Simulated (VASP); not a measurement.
# Be (P6/mmm) in VASP: further runs

Be is run at these levels: PBE; tasks: single point, relaxation of shape and atoms at fixed volume.

Program: VASP 6.6.1. These are calculated values, not measurements. Logs are shortened: lines on timing, memory, paths and dates and some standing lists are left out, and cuts for length are marked.

**1. The cell of the first run**

Symmetry: P6/mmm, No. 191, hexagonal system. The conventional cell has a = 1.690 Å, b = 1.690 Å, c = 1.585 Å, α = 90.00°, β = 90.00°, γ = 120.00°. Within 2.1 Å of Be (site symmetry 6/mmm) lie 8 Be at 1.59 to 1.69 Å.

This isn't the form of Be at room conditions, which is hcp.

**2. Single point, PBE**

INCAR

```
SYSTEM = Be
PREC = Accurate
ENCUT = 600
EDIFF = 1E-6
ISMEAR = -1
SIGMA = 0.05
LREAL = .False.
LASPH = .True.
NELM = 120
ALGO = Normal
ISIF = 2
LWAVE = .False.
LCHARG = .True.
GGA = PE
LELF = .True.
LVHAR = .True.
NBANDS = 7
GGA_COMPAT = .False.
```

KPOINTS

```
regular mesh
0
Gamma
  20 20 18
  0 0 0
```

POSCAR

```
Be
1.0
    1.6897228717      0.0000000000      0.0000000000
   -0.8448614359      1.4633429323      0.0000000000
    0.0000000000      0.0000000000      1.5851293412
Be
1
Direct
    0.0000000000      0.0000000000      0.0000000000
```

Potentials or basis: VASP PAW PBE potentials, release 64 (Be).

Launch:

```sh
> cat potpaw_PBE.64/Be/POTCAR > POTCAR
> mpirun -np 1 vasp_std > vasp.out
```

OUTCAR:

```text
SYSTEM = Be
   PREC = Accurate
   ENCUT = 600
   EDIFF = 1E-6
   ISMEAR = -1
   LREAL = .False.
   LASPH = .True.
   NELM = 120
   ISIF = 2
   GGA = PE

 ion  position               nearest neighbor table
   1  0.000  0.000  0.000-

  LATTYP: Found a hexagonal cell.
 ALAT       =     1.6897228717
 C/A-ratio  =     0.9381001866

  Lattice vectors:

 A1 = (   1.6897228717,   0.0000000000,   0.0000000000)
 A2 = (  -0.8448614359,   1.4633429323,   0.0000000000)
 A3 = (   0.0000000000,   0.0000000000,   1.5851293412)

Analysis of symmetry for initial positions (statically):
=====================================================================
 Subroutine PRICEL returns:
 Original cell was already a primitive cell.

 Routine SETGRP: Setting up the symmetry group for a
 hexagonal supercell.

 Subroutine GETGRP returns: Found 24 space group operations
 (whereof 24 operations were pure point group operations)
 out of a pool of 24 trial point group operations.

The static configuration has the point symmetry D_6h.

Analysis of symmetry for dynamics (positions and initial velocities):
=====================================================================
 Subroutine PRICEL returns:
 Original cell was already a primitive cell.

 Routine SETGRP: Setting up the symmetry group for a
 hexagonal supercell.

 Subroutine GETGRP returns: Found 24 space group operations
 (whereof 24 operations were pure point group operations)
 out of a pool of 24 trial point group operations.

The dynamic configuration has the point symmetry D_6h.

 Subroutine INISYM returns: Found 24 space group operations
 (whereof 24 operations are pure point group operations),
 and found     1 'primitive' translations

----------------------------------------------------------------------------------------

                                     Primitive cell

  volume of cell :       3.9195

  direct lattice vectors                    reciprocal lattice vectors
     1.689722872  0.000000000  0.000000000     0.591813023  0.341683408  0.000000000
    -0.844861436  1.463342932  0.000000000     0.000000000  0.683366816  0.000000000
     0.000000000  0.000000000  1.585129341     0.000000000  0.000000000  0.630863346

  length of vectors
     1.689722872  1.689722872  1.585129341     0.683366816  0.683366816  0.630863346

  position of ions in fractional coordinates (direct lattice)
     0.000000000  0.000000000  0.000000000

  ion indices of the primitive-cell ions
   primitive index   ion index
                 1           1

----------------------------------------------------------------------------------------

 KPOINTS: regular mesh

Automatic generation of k-mesh.
 Grid dimensions read from file:
 generate k-points for:   20   20   18

 Generating k-lattice:

  Cartesian coordinates                     Fractional coordinates (reciprocal lattice)
     0.029590651  0.017084170  0.000000000     0.050000000 -0.000000000  0.000000000
     0.000000000  0.034168341  0.000000000     0.000000000  0.050000000  0.000000000
     0.000000000  0.000000000  0.035047964     0.000000000  0.000000000  0.055555556

  Length of vectors
     0.034168341  0.034168341  0.035047964

  Shift w.r.t. Gamma in fractional coordinates (k-lattice)
     0.000000000  0.000000000  0.000000000

 Subroutine IBZKPT returns following result:
 ===========================================

 Found    440 irreducible k-points:

 Following reciprocal coordinates:
            Coordinates               Weight
  0.000000  0.000000  0.000000      1.000000
  0.050000  0.000000  0.000000      6.000000
  0.100000  0.000000  0.000000      6.000000
  0.150000  0.000000  0.000000      6.000000
  0.200000  0.000000  0.000000      6.000000
  0.250000  0.000000  0.000000      6.000000
[... 16 lines left out ...]
  0.200000  0.100000  0.000000     12.000000
  0.250000  0.100000  0.000000     12.000000
 [... further k-points ...]
   k-points           NKPTS =    440   k-points in BZ     NKDIM =    440   number of bands    NBANDS=      7
   number of dos      NEDOS =    301   number of ions     NIONS =      1
   total plane-waves  NPLWV =   2744
   dimension x,y,z NGX =    14 NGY =   14 NGZ =   14
   dimension x,y,z NGXF=    28 NGYF=   28 NGZF=   28
   ions per type =               1
   NGX,Y,Z   is equivalent  to a cutoff of  13.77, 13.77, 14.68 a.u.
   NGXF,Y,Z  is equivalent  to a cutoff of  27.55, 27.55, 29.37 a.u.
 SYSTEM =  Be
   PREC   = accura    normal or accurate (medium, high low for compatibility)
   ISTART =      0    job   : 0-new  1-cont  2-samecut
   ICHARG =      2    charge: 1-file 2-atom 10-const
   ISPIN  =      1    spin polarized calculation?
   LNONCOLLINEAR =      F non collinear calculations
   LSORBIT =      F    spin-orbit coupling
   LASPH  =      T    aspherical Exc in radial PAW
   ENCUT  =  600.0 eV  44.10 Ry    6.64 a.u.   3.37  3.37  3.17*2*pi/ulx,y,z
   NELM   =    120;   NELMIN=  2; NELMDL= -5     # of ELM steps
   EDIFF  = 0.1E-05   stopping-criterion for ELM
   LREAL  =      F    real-space projection
   EDIFFG = 0.1E-04   stopping-criterion for IOM
   NSW    =      0    number of steps for IOM
   IBRION =     -1    ionic relax: 0-MD 1-quasi-New 2-CG
   NFREE  =      0    steps in history (QN), initial steepest desc. (CG)
   ISIF   =      2    stress and relaxation
   ISYM   =      2    0-nonsym 1-usesym 2-fastsym
   POTIM  = 0.5000    time-step for ionic-motion
   TEBEG  =    0.0;   TEEND  =   0.0 temperature during run
   PSTRESS=    0.0 pullay stress
   NELECT =       2.0000    total number of electrons
   NUPDOWN=      -1.0000    fix difference up-down
   EMIN   =  10.00;   EMAX   =-10.00  energy-range for DOS
   EFERMI =   0.00;   METHOD = LEGACY
   ISMEAR =    -1;   SIGMA  =   0.05  broadening in eV -4-tet -1-fermi 0-gaus
   EFERMI_NEDOS =   21; number of points for ismear=-14 and -15
   IALGO  =     38    algorithm
   IMIX   =      4    mixing-type and parameters
     AMIX     =   0.40;   BMIX     =  1.00
     AMIX_MAG =   1.60;   BMIX_MAG =  1.00
  volume/ion in A,a.u.               =       3.92        26.45
  Fermi-wavevector in a.u.,A,eV,Ry     =   1.308206  2.472150 23.285043  1.711402
  Thomas-Fermi vector in A             =   2.438888
   LORBIT       =      0    0 simple, 1 ext, 2 COOP (PROOUT), +10 PAW based schemes
   GGA     = PE    functional components
   LHFCALC =     F    Hartree Fock is set to
   AEXX    =    0.0000 exact exchange contribution
   IVDW    =     0    specifies the selected vdW correction
   LEPSILON=     F    determine dielectric tensor
   LRPA    =     F    only Hartree local field effects (RPA)
 non-spin polarized calculation
  energy-cutoff  :      600.00
  volume of cell :        3.92
 maximum number of plane-waves:       139
 NGX is ok and might be reduce to    14

 number of electron       2.0000000 magnetization

 Free energy of the ion-electron system (eV)
  ---------------------------------------------------
  ext. energy  EPLUGINS =         0.00000000
  ---------------------------------------------------
  free energy    TOTEN  =        -0.40145279 eV

  energy without entropy =       -0.39983734  energy(sigma->0) =       -0.40064507

 E-fermi :  16.3171     XC(G=0): -13.1707

 val. band max:       16.3131297161   @ k =   0.3000   0.0000   0.5000
 cond. band min:      16.3318277355   @ k =   0.2000   0.1000   0.5000
 fundamental gap:      0.0186980194
 Fermi energy:        16.3170564795

 k-point     1 :       0.0000    0.0000    0.0000
  band No.  band energies     occupation
      1      -0.5896      2.00000
      2      41.3865      0.00000
      3      46.6508      0.00000
      4      46.6508      0.00000
      5      50.1103      0.00000
      6      59.8783      0.00000
      7      59.8783      0.00000

 k-point     2 :       0.0500    0.0000    0.0000
  band No.  band energies     occupation
      1      -0.5032      2.00000
      2      41.5421      0.00000
      3      44.8683      0.00000
      4      45.9583      0.00000
      5      51.2525      0.00000
      6      57.1814      0.00000
      7      60.9112      0.00000

 k-point     3 :       0.1000    0.0000    0.0000
  band No.  band energies     occupation
      1      -0.2437      2.00000
      2      41.5710      0.00000
      3      42.0071      0.00000
      4      44.3364      0.00000
      5      51.3540      0.00000
      6      56.4894      0.00000
      7      63.5526      0.00000

 k-point     4 :       0.1500    0.0000    0.0000
  band No.  band energies     occupation
      1       0.1893      2.00000
      2      37.7366      0.00000
      3      42.4278      0.00000
      4      42.7754      0.00000
      5      49.8494      0.00000
      6      58.6463      0.00000
      7      67.1534      0.00000

 k-point     5 :       0.2000    0.0000    0.0000
  band No.  band energies     occupation
      1       0.7947      2.00000
      2      33.7546      0.00000
      3      40.5682      0.00000
      4      43.8351      0.00000
      5      48.6249      0.00000
      6      61.3853      0.00000
      7      71.3643      0.00000

 k-point     6 :       0.2500    0.0000    0.0000
  band No.  band energies     occupation
      1       1.5661      2.00000
      2      29.8967      0.00000
      3      38.9027      0.00000
      4      45.1646      0.00000
      5      47.8784      0.00000
      6      63.9771      0.00000
      7      76.0099      0.00000

 k-point     7 :       0.3000    0.0000    0.0000
  band No.  band energies     occupation
      1       2.4848      2.00000
      2      26.3343      0.00000
      3      37.4970      0.00000
      4      46.7240      0.00000
      5      47.5203      0.00000
      6      65.7550      0.00000
      7      76.3958      0.00000
[... 121 lines left out ...]
 k-point    20 :       0.4500    0.0500    0.0000
  band No.  band energies     occupation
      1       5.7178      2.00000
      2      18.2668      0.00000
      3      34.1539      0.00000
      4      48.9683      0.00000
      5      52.0434      0.00000
      6      65.1201      0.00000
      7      67.4446      0.00000

 k-point    21 :       0.1000    0.1000    0.0000
  band No.  band energies     occupation
      1       0.4520      2.00000
      2      37.7783      0.00000
      3      38.1059      0.00000
      4      43.2324      0.00000
      5      54.8706      0.00000
      6      55.0521      0.00000
      7      69.5447      0.00000

 k-point    22 :       0.1500    0.1000    0.0000
  band No.  band energies     occupation
      1       1.0637      2.00000
      2      33.6798      0.00000
      3      36.5387      0.00000
      4      44.2842      0.00000
      5      53.8174      0.00000
      6      58.1955      0.00000
      7      72.3041      0.00000

 k-point    23 :       0.2000    0.1000    0.0000
  band No.  band energies     occupation
      1       1.8483      2.00000
      2      29.6988      0.00000
      3      35.2673      0.00000
      4      45.6022      0.00000
      5      52.9428      0.00000
      6      61.5864      0.00000
      7      73.1382      0.00000

 k-point    24 :       0.2500    0.1000    0.0000
  band No.  band energies     occupation
      1       2.7915      2.00000
      2      26.0454      0.00000
      3      34.2298      0.00000
      4      47.1453      0.00000
      5      52.3904      0.00000
      6      64.5569      0.00000
      7      73.0795      0.00000

 [... further k-points ...]

------------------------ aborting loop because EDIFF is reached ----------------------------------------

  FORCE on cell =-STRESS in cart. coord.  units (eV):
  Direction    XX          YY          ZZ          XY          YZ          ZX
  --------------------------------------------------------------------------------------
  -------------------------------------------------------------------------------------
  Total        7.4812955      7.4812955      7.4814329     -0.0000000      0.0000000     -0.0000000
  in kB     3058.1662338   3058.1662340   3058.2224205     -0.0000001      0.0000000     -0.0000000
  external PRESSURE =    3058.1849628 kB  Pullay stress =       0.0000000 kB

 VOLUME and BASIS-vectors are now :
 -----------------------------------------------------------------------------
  energy-cutoff  :      600.00
  volume of cell :        3.92
      direct lattice vectors                 reciprocal lattice vectors
     1.689722872  0.000000000  0.000000000     0.591813023  0.341683408  0.000000000
    -0.844861436  1.463342932  0.000000000     0.000000000  0.683366816  0.000000000
     0.000000000  0.000000000  1.585129341     0.000000000  0.000000000  0.630863346

 POSITION                                       TOTAL-FORCE (eV/Angst)
 -----------------------------------------------------------------------------------
      0.00000      0.00000      0.00000        -0.000000      0.000000      0.000000
 -----------------------------------------------------------------------------------
    total drift:                               -0.000000      0.000000      0.000000

  FREE ENERGIE OF THE ION-ELECTRON SYSTEM (eV)
  ---------------------------------------------------
  free  energy   TOTEN  =        -0.4014527939 eV

  energy  without entropy=       -0.3998373447  energy(sigma->0) =       -0.40064507
```

Wall time 12 s (1 thread of Intel Xeon 8481C, shared host); peak memory 0.11 GiB.

What came out:

| Item | Value |
| --- | --- |
| Free energy | -0.4015 eV |
| Pressure | 305.8 GPa |
| Band gap on the k mesh | zero (bands 1 and 2 overlap by 8.48 eV) |

Levels at points of the mesh, in eV from the Fermi level:
| k point | band 1 | band 2 | band 3 | band 4 |
| --- | --- | --- | --- | --- |
| (0.00, 0.00, 0.00) | -16.91 | 25.07 | 30.33 | 30.33 |
| (0.50, 0.00, 0.00) | -10.64 | 1.92 | 18.61 | 31.38 |
| (0.00, 0.00, 0.50) | -12.29 | -0.03 | 37.87 | 37.87 |
| (0.50, 0.00, 0.50) | 0.41 | 1.62 | 9.07 | 19.71 |

Caveat: the cell stands under pressure.

**3. Single point, PBE**

This run uses another cell than the first one, of 5.39 Å³/atom.

INCAR

```
ALGO     = Normal         # electronic algorithm
EDIFF    = 1E-6           # SCF threshold, eV
ENCUT    = 600            # plane-wave cutoff, eV
GGA      = PE             # functional
GGA_COMPAT= False        
ISIF     = 2              # what is computed and relaxed
ISMEAR   = -1             # smearing method
LASPH    = True           # aspherical terms in the spheres
LCHARG   = False          # write CHGCAR
LREAL    = False          # projectors in reciprocal space
LWAVE    = False          # write WAVECAR
NBANDS   = 7              # bands
NELM     = 120            # most SCF steps
PREC     = Accurate       # precision mode
SIGMA    = 0.05           # smearing width, eV
```

KPOINTS

```
k-points
0
Gamma
  20 20 18
```

POSCAR

```
Be
1.0
    1.8409843339      0.0000000000      0.0000000000
   -0.9204921669      1.5943392011      0.0000000000
    0.0000000000      0.0000000000      1.8361078304
Be
1
Direct
    0.0000000000      0.0000000000      0.0000000000
```

Potentials or basis: VASP PAW PBE potentials, release 64 (Be).

Launch:

```sh
> cat potpaw_PBE.64/Be/POTCAR > POTCAR
> mpirun -np 1 vasp_std > vasp.out
```

Run time: 10 s. Hardware: 1 thread of Intel Xeon (Emerald Rapids), shared host; peak memory 0.12 GiB.

Results (log left out):

- Free energy: -2.2083 eV
- Pressure: 119.9 GPa
- Band gap on the k mesh: zero (bands 1 and 2 overlap by 6.06 eV)

Stress tensor (GPa, compression positive):
```
120.14   0.00   0.00
  0.00 120.14   0.00
  0.00   0.00 119.55
```

Levels at points of the mesh, in eV from the Fermi level:
```csv
k point,band 1,band 2,band 3,band 4
"(0.00, 0.00, 0.00)",-13.83,17.79,26.29,26.82
"(0.50, 0.00, 0.00)",-6.98,2.00,17.29,26.88
"(0.00, 0.00, 0.50)",-9.00,-1.66,31.49,31.49
"(0.50, 0.00, 0.50)",0.54,2.79,8.88,15.29
```

Caveat: the cell stands under pressure.

**4. Relaxation of shape and atoms at fixed volume, PBE**

This run uses another cell than the first one, of 4.41 Å³/atom.

INCAR

```
PREC = Accurate ; ENCUT = 600
EDIFF = 1E-7 ; ISMEAR = -1
SIGMA = 0.05 ; LREAL = F
LASPH = T ; NELM = 120
ALGO = Normal ; ISIF = 4
LWAVE = F ; LCHARG = F
GGA = PE ; IBRION = 2
NSW = 50 ; EDIFFG = -0.005
GGA_COMPAT = F ; NELMIN = 4
```

KPOINTS

```
Automatic mesh
0
Gamma
  20 20 18
```

POSCAR

```
Be
1.0
    1.6424692990      0.0000000000      0.0000000000
   -0.8212346495      1.4224201378      0.0000000000
    0.0000000000      0.0000000000      1.8873553291
Be
1
Direct
    0.0000000000      0.0000000000      0.0000000000
```

Launch:

```sh
> cat potpaw_PBE.64/Be/POTCAR > POTCAR
> mpirun -np 1 vasp_std > vasp.out
```

It took 2.1 min on 1 thread of Intel Xeon 8481C, shared host; peak memory 0.12 GiB.

The run converged. Its results:

```yaml
Free_energy: -1.1985 eV
Energy_gained_by_relaxing: 402.8 meV/atom
Ionic_steps: 16
Pressure_after_relaxing: 221.6 GPa
Band_gap_on_the_k_mesh: zero (bands 1 and 2 overlap by 7.45 eV)
```

The path:
```csv
step,energy change (eV),largest force (eV/Å),pressure (GPa),volume (Å³)
1,0.0000,0.0000,260.87,4.41
2,0.0241,0.0000,221.41,4.41
3,-0.4028,0.0000,221.47,4.41
4,-0.4026,0.0000,221.96,4.41
5,-0.4026,0.0000,221.95,4.41
6,-0.4027,0.0000,221.91,4.41
7,-0.4027,0.0000,221.90,4.41
8,-0.4027,0.0000,221.90,4.41
9,-0.4027,0.0000,221.90,4.41
10,-0.4027,0.0000,221.89,4.41
11,-0.4027,0.0000,221.88,4.41
12,-0.4027,0.0000,221.85,4.41
13,-0.4027,0.0000,221.80,4.41
14,-0.4028,0.0000,221.68,4.41
15,-0.4028,0.0000,221.43,4.41
16,-0.4028,0.0000,221.56,4.41
```

Final structure:
```
CELL_PARAMETERS angstrom
1.74392 0.00000 0.00000
-0.87196 1.51028 0.00000
0.00000 0.00000 1.67416
ATOMIC_POSITIONS crystal
Be 0.00000 0.00000 0.00000
```

Levels at points of the mesh, in eV from the Fermi level:
```
           k point  band 1  band 2  band 3  band 4  band 5
(0.00, 0.00, 0.00)  -15.68   22.12   29.12   29.12   30.86
(0.50, 0.00, 0.00)   -9.08    2.01   18.25   29.78   32.21
(0.00, 0.00, 0.50)  -10.93   -0.66   35.45   35.45   47.41
(0.50, 0.00, 0.50)    0.52    2.17    9.07   18.05   25.90
```

**5. Single point, PBE**

This run uses another cell than the first one, of 9.31 Å³/atom.

INCAR

```
PREC = Accurate
ENCUT = 600
EDIFF = 1E-6
ISMEAR = -1
SIGMA = 0.05
LREAL = False
LASPH = True
NELM = 120
ALGO = Normal
ISIF = 2
LWAVE = False
LCHARG = True
GGA = PE
LELF = True
LVHAR = True
NBANDS = 7
GGA_COMPAT = False
```

KPOINTS is that of step 4.

POSCAR

```
Be
1.0
    2.1222025605      0.0000000000      0.0000000000
   -1.0611012803      1.8378813294      0.0000000000
    0.0000000000      0.0000000000      2.3866328598
Be
1
Direct
    0.0000000000      0.0000000000      0.0000000000
```

Launch:

```sh
> cat potpaw_PBE.64/Be/POTCAR > POTCAR
> mpirun -np 1 vasp_std > vasp.out
```

Wall time 21 s (1 thread of Intel Xeon 8481C, shared host); peak memory 0.14 GiB.

It converged, with:

```yaml
Free_energy: -3.2565 eV
Pressure: 3.7 GPa
Band_gap_on_the_k_mesh: zero (bands 1 and 2 overlap by 6.69 eV)
```

Stress tensor (GPa, compression positive):
```
3.77 0.00 0.00
0.00 3.77 0.00
0.00 0.00 3.60
```

Levels at points of the mesh, in eV from the Fermi level:
```csv
k point,band 1,band 2,band 3,band 4
"(0.00, 0.00, 0.00)",-9.71,9.18,16.08,20.93
"(0.50, 0.00, 0.00)",-3.24,2.00,14.34,16.15
"(0.00, 0.00, 0.50)",-5.18,-3.58,22.66,22.66
"(0.50, 0.00, 0.50)",0.23,3.77,8.14,9.03
```

Caveat: the cell stands under pressure.

**6. The runs side by side**

```csv
task,cell,gap on the mesh (eV),pressure (GPa)
single point,"a = 1.690, b = 1.690, c = 1.585 Å, angles 90.0, 90.0, 120.0°, 1 atom",none,305.8
single point,"a = 1.841, b = 1.841, c = 1.836 Å, angles 90.0, 90.0, 120.0°, 1 atom",none,119.9
relaxation of shape and atoms at fixed volume,"relaxed from a = 1.642, b = 1.642, c = 1.887 Å, angles 90.0, 90.0, 120.0°, 1 atom",none,221.6
single point,"a = 2.122, b = 2.122, c = 2.387 Å, angles 90.0, 90.0, 120.0°, 1 atom",none,3.7
```

Alike in all rows: level PBE; potentials or basis VASP PAW PBE potentials, release 64 (Be); no spin polarisation; k mesh 20 × 20 × 18; cutoff (eV) 600; smearing fermi-dirac 0.05 eV.

Caveats: the cell stands under pressure (at least some runs).

Absolute energies hang on the potentials; compare differences alone.

The gap in the log of VASP goes by the Fermi energy; the results here count the filled bands.